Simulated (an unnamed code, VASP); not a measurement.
**Two plane-wave programs on Sb2O**

File INCAR:

```
PREC = Accurate ; ENCUT = 520
EDIFF = 1E-7 ; ISMEAR = 0
SIGMA = 0.1 ; LREAL = F
LASPH = T ; NELM = 60
ALGO = Normal ; ISIF = 2
LWAVE = F ; LCHARG = T
GGA = PE ; LELF = T
LVHAR = T ; NBANDS = 15
```

File KPOINTS:

```
regular mesh
0
Gamma
  6 6 6
```

The input POSCAR:

```
Sb2O
1.0
    5.0866752200      0.0000000000      0.0000000000
   -2.5433376100      4.4051899600      0.0000000000
    0.0000000000      0.0000000000      3.2335506500
Sb O
2 1
Direct
    0.3333333300      0.6666666700      0.5000000000
    0.6666666700      0.3333333300      0.5000000000
    0.0000000000      0.0000000000      0.0000000000
```

Input for the unnamed code:

```yaml
crystal:
  lattice:
    - [5.08667522, 0.0, 0.0]
    - [-2.54333761, 4.40518996, 0.0]
    - [0.0, 0.0, 3.23355065]
  atoms:
    - { symbol: Sb, position: [0.33333333, 0.66666667, 0.5] }
    - { symbol: Sb, position: [0.66666667, 0.33333333, 0.5] }
    - { symbol: O, position: [0.0, 0.0, 0.0] }
basis:
  ecutwfc: 420
kpoints:
  mp_grid: { grid: [6, 6, 6] }
hamiltonian:
  xc: pbe
scf:
  occupations: { method: gaussian, width: 0.1 }
  lower_state_search: "off"
output:
  forces: true
  stress: true
  eigenvalues: true
```

Change from the starting cell: species swapped into the Li2Pt type (P6/mmm, No. 191).

Alike in both runs: task single point; functional PBE; k mesh 6 × 6 × 6; occupations gaussian, width 0.1 eV; no spin polarisation.

```csv
,VASP,unnamed code
version,VASP 6.6.1,unnamed code
potentials or method,"VASP PAW PBE potentials, release 64 (Sb, O)","scalar-relativistic, plane waves, PAW"
plane-wave cutoff (eV),520,420
valence electrons in the cell,16,36
```

|  | VASP | unnamed code | unnamed code less VASP |
| --- | --- | --- | --- |
| gap on the k mesh at the Fermi level (eV) | none | none | - |
| pressure (GPa) | -7.7 | -7.6 | +0.12 |
| traceless stress, the component that is largest in VASP (GPa) | -1.25 | -1.23 | +0.024 |

A gap of «none» marks a metal or a gap that the smearing closes. VASP's potentials hold 16 valence electrons a cell and the unnamed code's 36, so a difference there can come from the potentials and not from the codes.

Spin-orbit coupling is off throughout.

Time and hardware:

|  | unnamed code | VASP |
| --- | --- | --- |
| wall time | 2 s | not given |
| run on | 1 thread | 1 core |
| processor | Arm Neoverse V2 | virtual AMD Turin |
| launch command | `dft run input.yaml --threads 1 --pin off --max-ram 2560MiB --backend cpu --events-out ev --progress --plain --runs-dir out` | `mpirun -np 1 vasp_std > vasp.out` |

Each time is that of a single run on a host shared with other jobs, which can slow it. A run may also have computed things that aren't shown. The unnamed code was a development build.
